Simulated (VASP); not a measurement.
A run of VASP 6.6.1 is set up as follows.

The input INCAR:

```
SYSTEM = Al
PREC = Accurate ; ENCUT = 520
EDIFF = 1E-6 ; ISMEAR = 0
SIGMA = 0.15 ; LREAL = .FALSE.
LASPH = .TRUE. ; NELM = 100
ALGO = Fast ; ISIF = 2
LWAVE = .FALSE. ; LCHARG = .FALSE.
GGA = PS ; NBANDS = 8
```

File KPOINTS:

```
Automatic mesh
0
G
  26 26 26
  0 0 0
```

POSCAR

```
Al
1.0
   -1.5100526637      1.7028253441      1.6064390039
    1.5100526637     -1.7028253441      1.6064390039
    1.5100526637      1.7028253441     -1.6064390039
Al
1
Direct
    0.0000000000      0.0000000000      0.0000000000
```

Potentials or basis: VASP PAW PBE potentials, release 64 (Al).

Run with:

```bash
$ cat potpaw_PBE.64/Al/POTCAR > POTCAR
$ mpirun -np 1 vasp_std > vasp.out
```

Problem. What does it give for the pressure?

Solution. 0.2 GPa.

Problem. What does it give for the band gap on the k mesh?

Solution. Zero (an odd number of electrons rules out a gap without spin polarisation).

Stress tensor (GPa, compression positive):
```
-1.41  0.00  0.00
 0.00  2.33  0.00
 0.00  0.00 -0.38
```

Caveat: the cell differs from its parent crystal (strain -0.0600 x Voigt [1, -1, 0, 0, 0, 0]); the PAW data sets were made with another functional, which shifts forces and pressure a little.

A run of the PBEsol single point behind this took 3.2 min of wall time on one MPI rank of Intel Xeon 6975P-C (Granite Rapids). The host was shared with other jobs, which can slow a run.
